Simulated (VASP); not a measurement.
# Pt (Fm-3m) in VASP: single point with PBE

Aim: the single point of Pt with PBE.

Program: VASP 6.6.1. These are calculated values, not measurements. Logs are shortened: lines on timing, memory, paths and dates and some standing lists are left out, and cuts for length are marked.

### Step 1. The cell of the first run

It takes space group Fm-3m (No. 225, cubic). Conventional cell: a = 3.511 Å, b = 3.511 Å, c = 3.511 Å, α = 90.00°, β = 90.00°, γ = 90.00°. Pt (site symmetry m-3m) has 12 Pt at 2.48 Å within 3.3 Å.

### Step 2. Single point, PBE

INCAR

```
ALGO = Normal
EDIFF = 1E-6
ENCUT = 500
GGA = PE
GGA_COMPAT = False
ISIF = 2
ISMEAR = 0
LASPH = True
LCHARG = False
LREAL = False
LWAVE = False
NBANDS = 11
NELM = 120
PREC = Accurate
SIGMA = 0.1
```

KPOINTS

```
k-points
0
Gamma
  8 8 8
```

POSCAR

```
Pt
1.0
    0.0000000000      1.7555491374      1.7555491374
    1.7555491374      0.0000000000      1.7555491374
    1.7555491374      1.7555491374      0.0000000000
Pt
1
Direct
    0.0000000000      0.0000000000      0.0000000000
```

Potentials or basis: VASP PAW PBE potentials, release 64 (Pt).

Run with:

```console
> cat potpaw_PBE.64/Pt/POTCAR > POTCAR
> mpirun -np 1 vasp_std > vasp.out
```

OUTCAR:

```text
EDIFF = 1E-6
   ENCUT = 500
   GGA = PE
   ISIF = 2
   ISMEAR = 0
   LASPH = True
   LREAL = False
   NELM = 120
   PREC = Accurate

 ion  position               nearest neighbor table
   1  0.000  0.000  0.000-

  LATTYP: Found a face centered cubic cell.
 ALAT       =     3.5110982748

  Lattice vectors:

 A1 = (   0.0000000000,   1.7555491374,   1.7555491374)
 A2 = (   1.7555491374,   0.0000000000,   1.7555491374)
 A3 = (   1.7555491374,   1.7555491374,   0.0000000000)

Analysis of symmetry for initial positions (statically):
=====================================================================
 Subroutine PRICEL returns:
 Original cell was already a primitive cell.

 Routine SETGRP: Setting up the symmetry group for a
 face centered cubic supercell.

 Subroutine GETGRP returns: Found 48 space group operations
 (whereof 48 operations were pure point group operations)
 out of a pool of 48 trial point group operations.

The static configuration has the point symmetry O_h .

Analysis of symmetry for dynamics (positions and initial velocities):
=====================================================================
 Subroutine PRICEL returns:
 Original cell was already a primitive cell.

 Routine SETGRP: Setting up the symmetry group for a
 face centered cubic supercell.

 Subroutine GETGRP returns: Found 48 space group operations
 (whereof 48 operations were pure point group operations)
 out of a pool of 48 trial point group operations.

The dynamic configuration has the point symmetry O_h .

 Subroutine INISYM returns: Found 48 space group operations
 (whereof 48 operations are pure point group operations),
 and found     1 'primitive' translations

----------------------------------------------------------------------------------------

                                     Primitive cell

  volume of cell :      10.8210

  direct lattice vectors                    reciprocal lattice vectors
     0.000000000  1.755549137  1.755549137    -0.284811168  0.284811168  0.284811168
     1.755549137  0.000000000  1.755549137     0.284811168 -0.284811168  0.284811168
     1.755549137  1.755549137  0.000000000     0.284811168  0.284811168 -0.284811168

  length of vectors
     2.482721400  2.482721400  2.482721400     0.493307413  0.493307413  0.493307413

  position of ions in fractional coordinates (direct lattice)
     0.000000000  0.000000000  0.000000000

  ion indices of the primitive-cell ions
   primitive index   ion index
                 1           1

----------------------------------------------------------------------------------------

 KPOINTS: k-points

Automatic generation of k-mesh.
 Grid dimensions read from file:
 generate k-points for:    8    8    8

 Generating k-lattice:

  Cartesian coordinates                     Fractional coordinates (reciprocal lattice)
    -0.035601396  0.035601396  0.035601396     0.125000000  0.000000000  0.000000000
     0.035601396 -0.035601396  0.035601396     0.000000000  0.125000000  0.000000000
     0.035601396  0.035601396 -0.035601396     0.000000000  0.000000000  0.125000000

  Length of vectors
     0.061663427  0.061663427  0.061663427

  Shift w.r.t. Gamma in fractional coordinates (k-lattice)
     0.000000000  0.000000000  0.000000000

 Subroutine IBZKPT returns following result:
 ===========================================

 Found     29 irreducible k-points:

 Following reciprocal coordinates:
            Coordinates               Weight
  0.000000  0.000000  0.000000      1.000000
  0.125000  0.000000  0.000000      8.000000
  0.250000  0.000000  0.000000      8.000000
  0.375000  0.000000  0.000000      8.000000
  0.500000  0.000000  0.000000      4.000000
  0.125000  0.125000  0.000000      6.000000
[... 16 lines left out ...]
  0.500000  0.250000  0.125000     48.000000
 -0.375000  0.250000  0.125000     24.000000
 [... further k-points ...]
   k-points           NKPTS =     29   k-points in BZ     NKDIM =     29   number of bands    NBANDS=     11
   number of dos      NEDOS =    301   number of ions     NIONS =      1
   total plane-waves  NPLWV =   5832
   dimension x,y,z NGX =    18 NGY =   18 NGZ =   18
   dimension x,y,z NGXF=    36 NGYF=   36 NGZF=   36
   ions per type =               1
   NGX,Y,Z   is equivalent  to a cutoff of  12.05, 12.05, 12.05 a.u.
   NGXF,Y,Z  is equivalent  to a cutoff of  24.11, 24.11, 24.11 a.u.
 SYSTEM =  unknown system
   PREC   = accura    normal or accurate (medium, high low for compatibility)
   ISTART =      0    job   : 0-new  1-cont  2-samecut
   ICHARG =      2    charge: 1-file 2-atom 10-const
   ISPIN  =      1    spin polarized calculation?
   LNONCOLLINEAR =      F non collinear calculations
   LSORBIT =      F    spin-orbit coupling
   LASPH  =      T    aspherical Exc in radial PAW
   ENCUT  =  500.0 eV  36.75 Ry    6.06 a.u.   4.53  4.53  4.53*2*pi/ulx,y,z
   NELM   =    120;   NELMIN=  2; NELMDL= -5     # of ELM steps
   EDIFF  = 0.1E-05   stopping-criterion for ELM
   LREAL  =      F    real-space projection
   EDIFFG = 0.1E-04   stopping-criterion for IOM
   NSW    =      0    number of steps for IOM
   IBRION =     -1    ionic relax: 0-MD 1-quasi-New 2-CG
   NFREE  =      0    steps in history (QN), initial steepest desc. (CG)
   ISIF   =      2    stress and relaxation
   ISYM   =      2    0-nonsym 1-usesym 2-fastsym
   POTIM  = 0.5000    time-step for ionic-motion
   TEBEG  =    0.0;   TEEND  =   0.0 temperature during run
   PSTRESS=    0.0 pullay stress
   NELECT =      10.0000    total number of electrons
   NUPDOWN=      -1.0000    fix difference up-down
   EMIN   =  10.00;   EMAX   =-10.00  energy-range for DOS
   EFERMI =   0.00;   METHOD = LEGACY
   ISMEAR =     0;   SIGMA  =   0.10  broadening in eV -4-tet -1-fermi 0-gaus
   EFERMI_NEDOS =   21; number of points for ismear=-14 and -15
   IALGO  =     38    algorithm
   IMIX   =      4    mixing-type and parameters
     AMIX     =   0.40;   BMIX     =  1.00
     AMIX_MAG =   1.60;   BMIX_MAG =  1.00
  volume/ion in A,a.u.               =      10.82        73.02
  Fermi-wavevector in a.u.,A,eV,Ry     =   1.594600  3.013358 34.596216  2.542750
  Thomas-Fermi vector in A             =   2.692649
   LORBIT       =      0    0 simple, 1 ext, 2 COOP (PROOUT), +10 PAW based schemes
   GGA     = PE    functional components
   LHFCALC =     F    Hartree Fock is set to
   AEXX    =    0.0000 exact exchange contribution
   IVDW    =     0    specifies the selected vdW correction
   LEPSILON=     F    determine dielectric tensor
   LRPA    =     F    only Hartree local field effects (RPA)
 non-spin polarized calculation
 Gauss-broadening in eV      SIGMA  =   0.10
  energy-cutoff  :      500.00
  volume of cell :       10.82
 maximum number of plane-waves:       290
   NGX =  9   NGY =  9   NGZ =  9

 number of electron      10.0000000 magnetization

 Free energy of the ion-electron system (eV)
  ---------------------------------------------------
  ext. energy  EPLUGINS =         0.00000000
  ---------------------------------------------------
  free energy    TOTEN  =        -3.61388618 eV

  energy without entropy =       -3.60912434  energy(sigma->0) =       -3.61150526

 E-fermi :  18.9238     XC(G=0): -15.5580

 val. band max:       18.8781269313   @ k =  -0.2500   0.1250   0.0000
 cond. band min:      18.9783648451   @ k =   0.3750   0.2500   0.1250
 fundamental gap:      0.1002379138
 Fermi energy:        18.9238080718

 k-point     1 :       0.0000    0.0000    0.0000
  band No.  band energies     occupation
      1       4.4584      2.00000
      2      12.4947      2.00000
      3      12.4947      2.00000
      4      12.4947      2.00000
      5      16.1781      2.00000
      6      16.1781      2.00000
      7      31.8054      0.00000
      8      38.8147      0.00000
      9      38.8147      0.00000
     10      38.8147      0.00000
     11      45.5086      0.00000

 k-point     2 :       0.1250    0.0000    0.0000
  band No.  band energies     occupation
      1       5.3170      2.00000
      2      12.0615      2.00000
      3      12.8458      2.00000
      4      12.8458      2.00000
      5      15.9517      2.00000
      6      15.9517      2.00000
      7      33.3150      0.00000
      8      36.2520      0.00000
      9      40.3691      0.00000
     10      40.3691      0.00000
     11      48.8536      0.00000

 k-point     3 :       0.2500    0.0000    0.0000
  band No.  band energies     occupation
      1       7.0378      2.00000
      2      12.0375      2.00000
      3      13.0719      2.00000
      4      13.0719      2.00000
      5      16.3657      2.00000
      6      16.3657      2.00000
      7      32.5036      0.00000
      8      36.5813      0.00000
      9      44.5023      0.00000
     10      44.5023      0.00000
     11      45.7553      0.00000

 k-point     4 :       0.3750    0.0000    0.0000
  band No.  band energies     occupation
      1       7.4539      2.00000
      2      12.5844      2.00000
      3      12.5844      2.00000
      4      14.7188      2.00000
      5      18.0698      2.00000
      6      18.0698      2.00000
      7      29.9425      0.00000
      8      33.7223      0.00000
      9      42.1334      0.00000
     10      42.1334      0.00000
     11      48.3513      0.00000
[... 239 lines left out ...]
 k-point    22 :       0.3750    0.2500    0.1250
  band No.  band energies     occupation
      1       8.7605      2.00000
      2      10.2969      2.00000
      3      12.3345      2.00000
      4      15.2132      2.00000
      5      15.3585      2.00000
      6      18.9784      0.44038
      7      34.4558      0.00000
      8      38.5004      0.00000
      9      38.9303      0.00000
     10      40.0316      0.00000
     11      47.7297      0.00000

 k-point    23 :       0.5000    0.2500    0.1250
  band No.  band energies     occupation
      1       9.2777      2.00000
      2      11.0510      2.00000
      3      11.7899      2.00000
      4      14.6930      2.00000
      5      17.5859      2.00000
      6      21.8988      0.00000
      7      30.7118      0.00000
      8      36.0087      0.00000
      9      37.0009      0.00000
     10      42.5784      0.00000
     11      45.9353      0.00000

 k-point    24 :      -0.3750    0.2500    0.1250
  band No.  band energies     occupation
      1       9.2027      2.00000
      2      10.6422      2.00000
      3      13.1828      2.00000
      4      14.2273      2.00000
      5      18.6013      1.99999
      6      24.6025      0.00000
      7      26.8906      0.00000
      8      35.3237      0.00000
      9      37.2687      0.00000
     10      40.1893      0.00000
     11      48.9691      0.00000

 [... further k-points ...]

------------------------ aborting loop because EDIFF is reached ----------------------------------------

  FORCE on cell =-STRESS in cart. coord.  units (eV):
  Direction    XX          YY          ZZ          XY          YZ          ZX
  --------------------------------------------------------------------------------------
  -------------------------------------------------------------------------------------
  Total       16.3370804     16.3370804     16.3370804      0.0000000      0.0000000     -0.0000000
  in kB     2418.8896953   2418.8896953   2418.8896953      0.0000000      0.0000000     -0.0000000
  external PRESSURE =    2418.8896953 kB  Pullay stress =       0.0000000 kB

 VOLUME and BASIS-vectors are now :
 -----------------------------------------------------------------------------
  energy-cutoff  :      500.00
  volume of cell :       10.82
      direct lattice vectors                 reciprocal lattice vectors
     0.000000000  1.755549137  1.755549137    -0.284811168  0.284811168  0.284811168
     1.755549137  0.000000000  1.755549137     0.284811168 -0.284811168  0.284811168
     1.755549137  1.755549137  0.000000000     0.284811168  0.284811168 -0.284811168

 POSITION                                       TOTAL-FORCE (eV/Angst)
 -----------------------------------------------------------------------------------
      0.00000      0.00000      0.00000         0.000000      0.000000      0.000000
 -----------------------------------------------------------------------------------
    total drift:                               -0.000000     -0.000000     -0.000000

  FREE ENERGIE OF THE ION-ELECTRON SYSTEM (eV)
  ---------------------------------------------------
  free  energy   TOTEN  =        -3.6138861764 eV

  energy  without entropy=       -3.6091243428  energy(sigma->0) =       -3.61150526
```

It took 5.9 s on 1 thread of Intel Xeon 8481C, shared host; peak memory 0.12 GiB.

Results:

```
Free energy            : -3.6139 eV
Pressure               : 241.9 GPa
Band gap on the k mesh : zero (bands 5 and 6 overlap by 3.97 eV)
```

Caveat: the k points lie up to 0.39 Å⁻¹ apart, too coarse for converged energies and pressures of a metal; spin-orbit coupling is left out, which moves the levels of the heavy elements.

The gap in the log of VASP goes by the Fermi energy; the results here count the filled bands.